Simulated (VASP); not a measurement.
# ErCl in VASP: single point with PBE

Aim: the single point of ErCl with PBE.

All numbers are computed with VASP 6.6.1; they aren't measurements. Logs are shortened: lines on timing, memory, paths and dates and some standing lists are left out, and cuts for length are marked.

### 1 The cell of the first run

The typed cell holds 2 atoms: a = 3.455 Å, b = 3.455 Å, c = 3.455 Å, α = 90.00°, β = 90.00°, γ = 90.00°.

### 2 Single point, PBE

File POSCAR:

```
ErCl
1.0
    3.4547151133      0.0000000000      0.0000000000
    0.0000000000      3.4547151133      0.0000000000
    0.0000000000      0.0000000000      3.4551393908
Er Cl
1 1
Direct
    0.5000000000      0.5000000000      0.5000000000
    0.0000000000      0.0000000000      0.0000000000
```

File INCAR.step1:

```
SYSTEM = ErCl
PREC     = Accurate       ! precision mode
ENCUT    = 520            ! plane-wave cutoff, eV
EDIFF    = 1E-6           ! SCF threshold, eV
ISMEAR   = 0              ! smearing method
SIGMA    = 0.1            ! smearing width, eV
LREAL    = .FALSE.        ! projectors in reciprocal space
LASPH    = .TRUE.         ! aspherical terms in the spheres
NELM     = 80             ! most SCF steps
ALGO     = Normal         ! electronic algorithm
ISIF     = 2              ! what is computed and relaxed
LWAVE    = .FALSE.        ! write WAVECAR
LCHARG   = .TRUE.         ! write CHGCAR
LMAXMIX  = 6              ! l up to which the mixer works
GGA      = PE             ! functional
NBANDS   = 22             ! bands
```

File KPOINTS.step1:

```
Automatic mesh
0
G
  16 16 16
  0 0 0
```

File INCAR.step2:

```
SYSTEM = ErCl
PREC     = Accurate       ! precision mode
ENCUT    = 520            ! plane-wave cutoff, eV
EDIFF    = 1E-6           ! SCF threshold, eV
ISMEAR   = -5             ! smearing method
SIGMA    = 0.1            ! smearing width, eV
LREAL    = .FALSE.        ! projectors in reciprocal space
LASPH    = .TRUE.         ! aspherical terms in the spheres
NELM     = 80             ! most SCF steps
ALGO     = Normal         ! electronic algorithm
ISIF     = 2              ! what is computed and relaxed
LWAVE    = .FALSE.        ! write WAVECAR
LCHARG   = .FALSE.        ! write CHGCAR
LMAXMIX  = 6              ! l up to which the mixer works
GGA      = PE             ! functional
LORBIT   = 10             ! projections on sites
NBANDS   = 22             ! bands
NEDOS    = 1001           ! points of the DOS
ICHARG   = 11             ! starting density
```

File KPOINTS.step2:

```
Automatic mesh
0
G
  24 24 24
  0 0 0
```

Potentials or basis: VASP PAW PBE potentials, release 64 (Er, Cl).

Launch:

```sh
$ cat potpaw_PBE.64/Er/POTCAR potpaw_PBE.64/Cl/POTCAR > POTCAR
$ cp INCAR.step1 INCAR
$ cp KPOINTS.step1 KPOINTS
$ mpirun -np 1 vasp_std > vasp.out
$ cp INCAR.step2 INCAR
$ cp KPOINTS.step2 KPOINTS
$ mpirun -np 1 vasp_std > vasp.out
```

OUTCAR:

```text
SYSTEM = ErCl
   PREC = Accurate
   ENCUT = 520
   EDIFF = 1E-6
   ISMEAR = -5
   LREAL = .FALSE.
   LASPH = .TRUE.
   NELM = 80
   ISIF = 2
   GGA = PE
   LORBIT = 10
   ICHARG = 11

 ion  position               nearest neighbor table
   1  0.500  0.500  0.500-   2 2.99   2 2.99   2 2.99   2 2.99   2 2.99   2 2.99   2 2.99   2 2.99

   2  0.000  0.000  0.000-   1 2.99   1 2.99   1 2.99   1 2.99   1 2.99   1 2.99   1 2.99   1 2.99

  LATTYP: Found a simple tetragonal cell.
 ALAT       =     3.4547151133
 C/A-ratio  =     1.0001228111

  Lattice vectors:

 A1 = (   3.4547151133,   0.0000000000,   0.0000000000)
 A2 = (   0.0000000000,   3.4547151133,   0.0000000000)
 A3 = (   0.0000000000,   0.0000000000,   3.4551393908)

Analysis of symmetry for initial positions (statically):
=====================================================================
 Subroutine PRICEL returns:
 Original cell was already a primitive cell.

 Routine SETGRP: Setting up the symmetry group for a
 simple tetragonal supercell.

 Subroutine GETGRP returns: Found 16 space group operations
 (whereof 16 operations were pure point group operations)
 out of a pool of 16 trial point group operations.

The static configuration has the point symmetry D_4h.

Analysis of symmetry for dynamics (positions and initial velocities):
=====================================================================
 Subroutine PRICEL returns:
 Original cell was already a primitive cell.

 Routine SETGRP: Setting up the symmetry group for a
 simple tetragonal supercell.

 Subroutine GETGRP returns: Found 16 space group operations
 (whereof 16 operations were pure point group operations)
 out of a pool of 16 trial point group operations.

The dynamic configuration has the point symmetry D_4h.

 Subroutine INISYM returns: Found 16 space group operations
 (whereof 16 operations are pure point group operations),
 and found     1 'primitive' translations

----------------------------------------------------------------------------------------

                                     Primitive cell

  volume of cell :      41.2373

  direct lattice vectors                    reciprocal lattice vectors
     3.454715113  0.000000000  0.000000000     0.289459468  0.000000000  0.000000000
     0.000000000  3.454715113  0.000000000     0.000000000  0.289459468  0.000000000
     0.000000000  0.000000000  3.455139391     0.000000000  0.000000000  0.289423924

  length of vectors
     3.454715113  3.454715113  3.455139391     0.289459468  0.289459468  0.289423924

  position of ions in fractional coordinates (direct lattice)
     0.500000000  0.500000000  0.500000000
     0.000000000  0.000000000  0.000000000

  ion indices of the primitive-cell ions
   primitive index   ion index
                 1           1
                 2           2

----------------------------------------------------------------------------------------

 KPOINTS: Automatic mesh

Automatic generation of k-mesh.
 Grid dimensions read from file:
 generate k-points for:   24   24   24

 Generating k-lattice:

  Cartesian coordinates                     Fractional coordinates (reciprocal lattice)
     0.012060811  0.000000000  0.000000000     0.041666667  0.000000000  0.000000000
     0.000000000  0.012060811  0.000000000     0.000000000  0.041666667  0.000000000
     0.000000000  0.000000000  0.012059330     0.000000000  0.000000000  0.041666667

  Length of vectors
     0.012060811  0.012060811  0.012059330

  Shift w.r.t. Gamma in fractional coordinates (k-lattice)
     0.000000000  0.000000000  0.000000000

 TETIRR: Found  20736 inequivalent tetrahedra from    82944

 Subroutine IBZKPT returns following result:
 ===========================================

 Found   1183 irreducible k-points:

 Following reciprocal coordinates:
            Coordinates               Weight
  0.000000  0.000000  0.000000      1.000000
  0.041667  0.000000  0.000000      4.000000
  0.083333  0.000000  0.000000      4.000000
  0.125000  0.000000  0.000000      4.000000
  0.166667  0.000000  0.000000      4.000000
  0.208333  0.000000  0.000000      4.000000
[... 16 lines left out ...]
  0.416667  0.041667  0.000000      8.000000
  0.458333  0.041667  0.000000      8.000000
 [... further k-points ...]
   k-points           NKPTS =   1183   k-points in BZ     NKDIM =   1183   number of bands    NBANDS=     22
   number of dos      NEDOS =   1001   number of ions     NIONS =      2
   total plane-waves  NPLWV =  21952
   dimension x,y,z NGX =    28 NGY =   28 NGZ =   28
   dimension x,y,z NGXF=    56 NGYF=   56 NGZF=   56
   ions per type =               1   1
   NGX,Y,Z   is equivalent  to a cutoff of  13.47, 13.47, 13.47 a.u.
   NGXF,Y,Z  is equivalent  to a cutoff of  26.95, 26.95, 26.94 a.u.
 SYSTEM =  ErCl
   PREC   = accura    normal or accurate (medium, high low for compatibility)
   ISTART =      0    job   : 0-new  1-cont  2-samecut
   ICHARG =     11    charge: 1-file 2-atom 10-const
   ISPIN  =      1    spin polarized calculation?
   LNONCOLLINEAR =      F non collinear calculations
   LSORBIT =      F    spin-orbit coupling
   LASPH  =      T    aspherical Exc in radial PAW
   ENCUT  =  520.0 eV  38.22 Ry    6.18 a.u.   6.42  6.42  6.42*2*pi/ulx,y,z
   NELM   =     80;   NELMIN=  2; NELMDL=  0     # of ELM steps
   EDIFF  = 0.1E-05   stopping-criterion for ELM
   LREAL  =      F    real-space projection
   EDIFFG = 0.1E-04   stopping-criterion for IOM
   NSW    =      0    number of steps for IOM
   IBRION =     -1    ionic relax: 0-MD 1-quasi-New 2-CG
   NFREE  =      0    steps in history (QN), initial steepest desc. (CG)
   ISIF   =      2    stress and relaxation
   ISYM   =      2    0-nonsym 1-usesym 2-fastsym
   POTIM  = 0.5000    time-step for ionic-motion
   TEBEG  =    0.0;   TEEND  =   0.0 temperature during run
   PSTRESS=    0.0 pullay stress
   NELECT =      29.0000    total number of electrons
   NUPDOWN=      -1.0000    fix difference up-down
   EMIN   =  10.00;   EMAX   =-10.00  energy-range for DOS
   EFERMI =   0.00;   METHOD = LEGACY
   ISMEAR =    -5;   SIGMA  =   0.10  broadening in eV -4-tet -1-fermi 0-gaus
   EFERMI_NEDOS =   21; number of points for ismear=-14 and -15
   IALGO  =     38    algorithm
   IMIX   =      4    mixing-type and parameters
     AMIX     =   0.40;   BMIX     =  1.00
     AMIX_MAG =   1.60;   BMIX_MAG =  1.00
  volume/ion in A,a.u.               =      20.62       139.14
  Fermi-wavevector in a.u.,A,eV,Ry     =   1.455830  2.751121 28.836765  2.119442
  Thomas-Fermi vector in A             =   2.572819
   LORBIT       =     10    0 simple, 1 ext, 2 COOP (PROOUT), +10 PAW based schemes
   GGA     = PE    functional components
   LHFCALC =     F    Hartree Fock is set to
   AEXX    =    0.0000 exact exchange contribution
   IVDW    =     0    specifies the selected vdW correction
   LEPSILON=     F    determine dielectric tensor
   LRPA    =     F    only Hartree local field effects (RPA)
 non-spin polarized calculation
 Fermi weights with tetrahedron method with Bloechl corrections
  energy-cutoff  :      520.00
  volume of cell :       41.24
 maximum number of plane-waves:      1141
 NGX is ok and might be reduce to    28

 number of electron      29.0000019 magnetization

 Free energy of the ion-electron system (eV)
  ---------------------------------------------------
  ext. energy  EPLUGINS =         0.00000000
  ---------------------------------------------------
  free energy    TOTEN  =        -7.92498439 eV

  energy without entropy =       -7.92498439  energy(sigma->0) =       -7.92498439

 E-fermi :   6.4394     XC(G=0): -10.9060

 val. band max:        6.4412261804   @ k =   0.3750   0.0417   0.0417
 cond. band min:       6.4387288729   @ k =   0.1250   0.0417   0.1250
 fundamental gap:     -0.0024973074
 Fermi energy:         6.4394443791

 k-point     1 :       0.0000    0.0000    0.0000
  band No.  band energies     occupation
      1     -42.0585      2.00000
      2     -16.4293      2.00000
      3     -16.4290      2.00000
      4     -16.4290      2.00000
      5     -12.7082      2.00000
      6       0.4032      2.00000
[... 14 lines left out ...]
     21      11.1695      0.00000
     22      15.4776      0.00000

 k-point     2 :       0.0417    0.0000    0.0000
  band No.  band energies     occupation
      1     -42.0581      2.00000
      2     -16.4422      2.00000
      3     -16.4283      2.00000
      4     -16.4280      2.00000
      5     -12.6940      2.00000
      6       0.3251      2.00000
[... 14 lines left out ...]
     21      11.1817      0.00000
     22      15.3862      0.00000

 k-point     3 :       0.0833    0.0000    0.0000
  band No.  band energies     occupation
      1     -42.0569      2.00000
      2     -16.4805      2.00000
      3     -16.4255      2.00000
      4     -16.4252      2.00000
      5     -12.6529      2.00000
      6       0.1075      2.00000
[... 14 lines left out ...]
     21      11.2221      0.00000
     22      15.4461      0.00000
[... 476 lines left out ...]
 k-point    23 :       0.4167    0.0417    0.0000
  band No.  band energies     occupation
      1     -42.0359      2.00000
      2     -17.0580      2.00000
      3     -16.3847      2.00000
      4     -16.3749      2.00000
      5     -11.9732      2.00000
      6      -2.3450      2.00000
[... 14 lines left out ...]
     21      11.6005      0.00000
     22      11.9912      0.00000

 k-point    24 :       0.4583    0.0417    0.0000
  band No.  band energies     occupation
      1     -42.0347      2.00000
      2     -17.0877      2.00000
      3     -16.3816      2.00000
      4     -16.3720      2.00000
      5     -11.9351      2.00000
      6      -2.4538      2.00000
[... 14 lines left out ...]
     21      11.5672      0.00000
     22      11.9814      0.00000

 [... further k-points ...]

------------------------ aborting loop because EDIFF is reached ----------------------------------------

  FORCE on cell =-STRESS in cart. coord.  units (eV):
  Direction    XX          YY          ZZ          XY          YZ          ZX
  --------------------------------------------------------------------------------------
  -------------------------------------------------------------------------------------
  Total       -1.7958031     -1.7958031     -1.7887766      0.0000000     -0.0000000      0.0000000
  in kB      -69.7716902    -69.7716902    -69.4986923      0.0000000     -0.0000000      0.0000000
  external PRESSURE =     -69.6806909 kB  Pullay stress =       0.0000000 kB

 VOLUME and BASIS-vectors are now :
 -----------------------------------------------------------------------------
  energy-cutoff  :      520.00
  volume of cell :       41.24
      direct lattice vectors                 reciprocal lattice vectors
     3.454715113  0.000000000  0.000000000     0.289459468  0.000000000  0.000000000
     0.000000000  3.454715113  0.000000000     0.000000000  0.289459468  0.000000000
     0.000000000  0.000000000  3.455139391     0.000000000  0.000000000  0.289423924

 POSITION                                       TOTAL-FORCE (eV/Angst)
 -----------------------------------------------------------------------------------
      1.72736      1.72736      1.72757         0.000000      0.000000      0.000000
      0.00000      0.00000      0.00000         0.000000      0.000000      0.000000
 -----------------------------------------------------------------------------------
    total drift:                                0.000000      0.000000      0.000000

  FREE ENERGIE OF THE ION-ELECTRON SYSTEM (eV)
  ---------------------------------------------------
  free  energy   TOTEN  =        -7.9249843918 eV

  energy  without entropy=       -7.9249843918  energy(sigma->0) =       -7.92498439

 total charge

# of ion       s       p       d       f       tot
--------------------------------------------------
    1        2.066   5.755   0.371  11.723  19.916
    2        1.596   3.501   0.000   0.000   5.096
--------------------------------------------------
tot          3.661   9.256   0.371  11.723  25.012
```

Run time: 11 min. Hardware: 1 thread of Intel Xeon 6975P-C (Granite Rapids), shared host; peak memory 1.2 GiB.

Results:

```yaml
Valence_electrons_inside_the_program's_atomic_spheres: Er 19.92; Cl 5.10
```

Caveat: spin-orbit coupling is left out, which moves the levels of the heavy elements; an odd number of electrons without spin polarisation forces a metal; a magnetic or distorted state may lie lower; the run has no spin polarisation; semilocal functionals describe open f shells poorly, which spoils levels, moments and volumes; tetrahedron occupations give inexact forces and stress in metals. Spin polarisation is off, so any magnetic state and its effect on volume and gap are missing.
